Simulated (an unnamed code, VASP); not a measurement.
# One calculation of LiHF2, two programs

```
CELL_PARAMETERS angstrom
2.54750 -1.53490 0.00000
2.54750 1.53490 0.00000
-2.52694 0.00000 4.20152
ATOMIC_POSITIONS crystal
Li 0.00000 0.00000 0.00000
H 0.00000 0.00000 0.50000
F 0.20980 0.20980 0.75070
F 0.78038 0.78038 0.24930
```

Alike in both runs: task single point; functional r2SCAN; k mesh 4 × 4 × 3; no spin polarisation.

|  | VASP | unnamed code |
| --- | --- | --- |
| version | VASP 6.6.1 | unnamed code |
| potentials or method | VASP PAW PBE potentials, release 64 (Li_sv, H, F), cutoff 830 eV | plane waves, PAW |
| occupations | gaussian, width 0.01 eV | fixed |
| valence electrons in the cell | 18 | 18 |

```tsv
	VASP	unnamed code	unnamed code less VASP
rms of the force components (eV/Å)	0.123	0.158	+0.0347
```

VASP's potentials were made for PBE, not for r2SCAN. Atom by atom the forces differ by 0.042 eV/Å (rms over components). The unnamed code's warnings: force scf threshold loose.

The k mesh is coarse, so the values compare programs but aren't converged.
